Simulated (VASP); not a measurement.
## KC18: single point with PBE

The system is KC18, a slab with vacuum.

```
CELL_PARAMETERS angstrom
7.39800 0.00000 0.00000
-3.69900 6.40686 0.00000
0.00000 0.00000 12.00000
ATOMIC_POSITIONS crystal
C 0.99652 0.99785 0.08487
C 0.21854 0.10850 0.08514
C 0.99652 0.33053 0.08488
C 0.21854 0.44191 0.08514
C 0.99680 0.66433 0.08255
C 0.21896 0.77541 0.08487
C 0.32961 0.99744 0.08514
C 0.55163 0.10808 0.08491
C 0.32919 0.33052 0.08492
C 0.55134 0.44160 0.08258
C 0.32961 0.66403 0.08513
C 0.55163 0.77541 0.08490
C 0.66301 0.99744 0.08515
C 0.88514 0.10850 0.08513
C 0.66271 0.33024 0.08257
C 0.88543 0.44161 0.08256
C 0.66271 0.66433 0.08256
C 0.88544 0.77569 0.08256
K 0.77464 0.55336 0.29194
```

```
Program                : VASP 6.6.1
Task                   : single point
Functional             : PBE
Potentials or basis    : VASP PAW PBE potentials, release 64 (C, K_sv)
Cutoff                 : 520 eV
k mesh                 : 2 × 2 × 1
Occupations            : gaussian, width 0.05 eV
Spin                   : collinear spin, zero start
Starting moments       : [0.0, 0.0, 0.0, 0.0, 0.0, 0.0, 0.0, 0.0, 0.0, 0.0, 0.0, 0.0, 0.0, 0.0, 0.0, 0.0, 0.0, 0.0, 0.0] μB
Dipole correction      : no
Further INCAR settings : LREAL = Auto; ALGO = Normal; EDIFF = 1e-07; NBANDS = 60
```

```yaml
Largest_force: 0.039 eV/Å
Net_moment: 0.00 μB per cell
Valence_electrons_inside_the_program's_atomic_spheres: C 2.66; K 7.57
```

Forces on the atoms (eV/Å):
```
C    0.002 -0.002 -0.002
C   -0.002 -0.001  0.000
C    0.003  0.005 -0.003
C   -0.008  0.001  0.001
C    0.010  0.000 -0.007
C    0.001 -0.003  0.001
C    0.000  0.005  0.001
C   -0.003 -0.004 -0.003
C    0.008  0.002 -0.004
C    0.001  0.005  0.000
C   -0.004 -0.002  0.002
C    0.004  0.001 -0.003
C   -0.003  0.001 -0.003
C   -0.004 -0.003  0.002
C   -0.004 -0.004 -0.004
C    0.009 -0.005 -0.007
C    0.000  0.004 -0.001
C   -0.003  0.004 -0.008
K   -0.006 -0.001  0.039
```

Levels at points of the mesh, in eV from the Fermi level:
Spin up:
```tsv
k point	band 38	band 39	band 40	band 41	band 42	band 43
(0.00, 0.00, 0.00)	-3.11	-0.28	-0.28	-0.26	-0.26	0.37
(0.50, 0.00, 0.00)	-2.89	-2.85	-2.59	0.97	1.30	1.67
(0.00, 0.50, 0.00)	-2.89	-2.85	-2.59	0.97	1.30	1.67
(0.50, 0.50, 0.00)	-2.89	-2.85	-2.59	0.97	1.30	1.67
```
Spin down:
```tsv
k point	band 37	band 38	band 39	band 40	band 41	band 42	band 43	band 44
(0.00, 0.00, 0.00)	-3.11	-3.11	-0.28	-0.28	-0.26	-0.26	0.37	2.53
(0.50, 0.00, 0.00)	-2.96	-2.89	-2.85	-2.59	0.97	1.30	1.67	2.10
(0.00, 0.50, 0.00)	-2.96	-2.89	-2.85	-2.59	0.97	1.30	1.67	2.10
(0.50, 0.50, 0.00)	-2.96	-2.89	-2.85	-2.59	0.97	1.30	1.67	2.10
```

Wall time 14 min on 1 thread of Intel(R) Xeon(R) Platinum 8259CL CPU @ 2.50GHz (Skylake/Cascade Lake), with other jobs on the host, peak memory 0.88 GiB.

Caveat: the k points lie up to 0.49 Å⁻¹ apart; there is no dipole correction, which matters where the two faces differ; no moment was typed at the start, so none could form.
